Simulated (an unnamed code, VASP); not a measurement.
**WSe2 in VASP and in the unnamed code**

```
CELL_PARAMETERS angstrom
3.28549 0.00000 0.00000
-1.64275 2.84532 0.00000
0.00000 0.00000 24.23865
ATOMIC_POSITIONS crystal
Se 0.33333 0.66667 0.18565
Se 0.33333 0.66667 0.32466
Se 0.50000 0.33333 0.45503
Se 0.50000 0.33333 0.59404
W 0.66667 0.33333 0.25516
W 0.83333 0.00000 0.52453
```

Alike in both runs: task single point; functional PBE; dispersion D3(BJ); k mesh 9 × 9 × 1; occupations gaussian, width 0.05 eV; no spin polarisation.

```csv
,VASP,unnamed code
version,VASP 6.6.1,unnamed code
potentials or method,"VASP PAW PBE potentials, release 64 (Se, W_sv)","scalar-relativistic, plane waves, PAW"
plane-wave cutoff (eV),520,420
valence electrons in the cell,52,92
```

|  | VASP | unnamed code | unnamed code less VASP |
| --- | --- | --- | --- |
| gap on the k mesh at the Fermi level (eV) | 1.45 | 1.45 | +0.004 |
| least direct gap on the mesh (eV) | 1.63 | 1.63 | +0.004 |
| rms of the force components (eV/Å) | 0.027 | 0.027 | -0.0002 |

VASP's potentials hold 52 valence electrons a cell and the unnamed code's 92, so a difference there can come from the potentials and not from the codes.

Neither program's run includes spin-orbit coupling.

Cost of the runs:

|  | VASP | unnamed code |
| --- | --- | --- |
| wall time | not given | 58 s |
| run on | 1 core | 2 threads |
| processor | Intel Xeon Platinum 8375C (Ice Lake) | Intel Xeon at 2.5 GHz (Skylake/Cascade Lake) |
| launch command | `mpirun -np 1 vasp_std > vasp.out` | `dft run input.yaml --threads 2 --pin off --max-ram 6144MiB --backend cpu --events-out ev --progress --plain --runs-dir out` |

Each time is that of a single run on a shared host, so it is rough. A time includes anything else that the run computed. The unnamed code was a development build. These times show the scale of the cost.
